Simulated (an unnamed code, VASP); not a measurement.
**ZnSe in VASP and in the unnamed code**

Contents of INCAR:

```
SYSTEM = ZnSe
PREC = Accurate
ENCUT = 500
EDIFF = 1E-6
ISMEAR = 0
SIGMA = 0.01
LREAL = .FALSE.
LASPH = .TRUE.
NELM = 120
ALGO = Normal
ISIF = 2
LWAVE = .FALSE.
LCHARG = .FALSE.
GGA = PE
NBANDS = 16
GGA_COMPAT = .FALSE.
```

The input KPOINTS:

```
regular mesh
0
G
  4 4 4
  0 0 0
```

File POSCAR:

```
ZnSe
1.0
    0.0000000000      2.8338000000      2.8338000000
    2.8338000000      0.0000000000      2.8338000000
    2.8338000000      2.8338000000      0.0000000000
Zn Se
1 1
Direct
    0.0017859799      0.0190274734     -0.0116347608
    0.2401543755      0.2722090473      0.2436431741
```

Input for the unnamed code:

```yaml
crystal:
  lattice:
    - [0.0, 2.8338, 2.8338]
    - [2.8338, 0.0, 2.8338]
    - [2.8338, 2.8338, 0.0]
  atoms:
    - { symbol: Zn, position: [0.0017859798505795597, 0.01902747341550101, -0.011634760846380356] }
    - { symbol: Se, position: [0.2401543754999129, 0.27220904733127277, 0.2436431741010352] }
basis:
  ecutwfc: 476.19925930478996
kpoints:
  mp_grid:
    grid: [4, 4, 4]
hamiltonian:
  xc: pbe
scf:
  max_iter: 60
  occupations:
    method: fixed
output:
  forces: true
```

Alike in both runs: task single point; functional PBE; k mesh 4 × 4 × 4; no spin polarisation.

|  | VASP | unnamed code |
| --- | --- | --- |
| version | VASP 6.6.1 | unnamed code |
| potentials or method | VASP PAW PBE potentials, release 64 (Zn, Se), cutoff 500 eV | plane waves, PAW |
| occupations | gaussian, width 0.01 eV | fixed |
| valence electrons in the cell | 18 | 28 |

```csv
,VASP,unnamed code,unnamed code less VASP
rms of the force components (eV/Å),0.117,0.115,-0.0020
```

Atom by atom the forces differ by 0.002 eV/Å (rms over components). VASP's potentials hold 18 valence electrons a cell and the unnamed code's 28, so a difference there can come from the potentials and not from the codes. The unnamed code's warnings: structure snapped to symmetry.

The k mesh is coarse, so the values compare programs but aren't converged.
